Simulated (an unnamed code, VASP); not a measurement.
# In in VASP and in the unnamed code

The input INCAR:

```
SYSTEM = In
  ALGO = Normal
  EDIFF = 1E-6
  EDIFFG = -0.01
  ENCUT = 600
  GGA = RP
  IBRION = 2
  ISIF = 3
  ISMEAR = -1
  IVDW = 12
  LASPH = .TRUE.
  LCHARG = .FALSE.
  LREAL = .FALSE.
  LWAVE = .FALSE.
  NELM = 80
  NSW = 60
  PREC = Accurate
  SIGMA = 0.05
```

File KPOINTS:

```
k-points
0
G
  10 10 10
  0 0 0
```

Contents of POSCAR:

```
In
1.0
   -1.8825252400      1.8825252400      1.8825252400
    1.8825252400     -1.8825252400      1.8825252400
    1.8825252400      1.8825252400     -1.8825252400
In
1
Direct
    0.0000000000      0.0000000000      0.0000000000
```

The input input.yaml:

```yaml
crystal:
  lattice:
    - [-1.88252524, 1.88252524, 1.88252524]
    - [1.88252524, -1.88252524, 1.88252524]
    - [1.88252524, 1.88252524, -1.88252524]
  atoms:
    - { symbol: In, position: [0.0, 0.0, 0.0] }
hamiltonian:
  xc: rpbe
  pseudopotentials: { kind: paw }
  dispersion: d3bj
kpoints:
  mp_grid: { grid: [10, 10, 10] }
scf:
  occupations: { method: fermi_dirac, width: 0.05 }
output:
  forces: true
  stress: true
  eigenvalues: true
  write_density: true
  write_potential: true
  elf: true
  volumetric_format: npy
relax:
  f_tol: 0.01
  max_steps: 40
  cell: { stress_tol: 0.05 }
```

Alike in both runs: task relaxation of cell and atoms; functional RPBE; dispersion D3(BJ); k mesh 10 × 10 × 10; occupations fermi-dirac, width 0.05 eV; no spin polarisation.

|  | VASP | unnamed code |
| --- | --- | --- |
| version | VASP 6.6.1 | unnamed code |
| potentials or method | VASP PAW PBE potentials, release 64 (In_d) | unnamed-code PAW |
| plane-wave cutoff (eV) | 600 | 420 |
| valence electrons in the cell | 13 | 13 |

|  | VASP | unnamed code | unnamed code less VASP |
| --- | --- | --- | --- |
| gap on the k mesh at the Fermi level, each at its own relaxed structure (eV) | none | none | - |
| relaxed volume (Å³/atom) | 20.26 | 20.24 | -0.015 |
| relaxed cell length with the largest relative difference (Å) | 2.975 | 2.974 | -0.0007 |

VASP's potentials were made for PBE, not for RPBE. A gap of «none» marks a metal or a gap that the smearing closes.

Noted on VASP's run: the volume moved by over 15 %. Noted on the unnamed code's run: the volume moved by over 15 %; the plane-wave basis is chosen anew once the cell has moved, so the energies of steps on either side of that aren't comparable.

Cost of the runs:

|  | VASP | unnamed code |
| --- | --- | --- |
| wall time | not given | 4.7 s |
| run on | 1 core | 2 threads |
| processor | Intel Xeon 8259CL | Arm Neoverse V1 |
| launch command | `mpirun -np 1 vasp_std > vasp.out` | `dft run input.yaml --threads 2 --pin off --max-ram 5632MiB --backend cpu --events-out ev --progress --plain --runs-dir out` |

Each run was timed once on a shared host, so it is rough. The unnamed code's time covers its whole relaxation, of 8 steps. The unnamed code was a development build. These times show the scale of the cost.
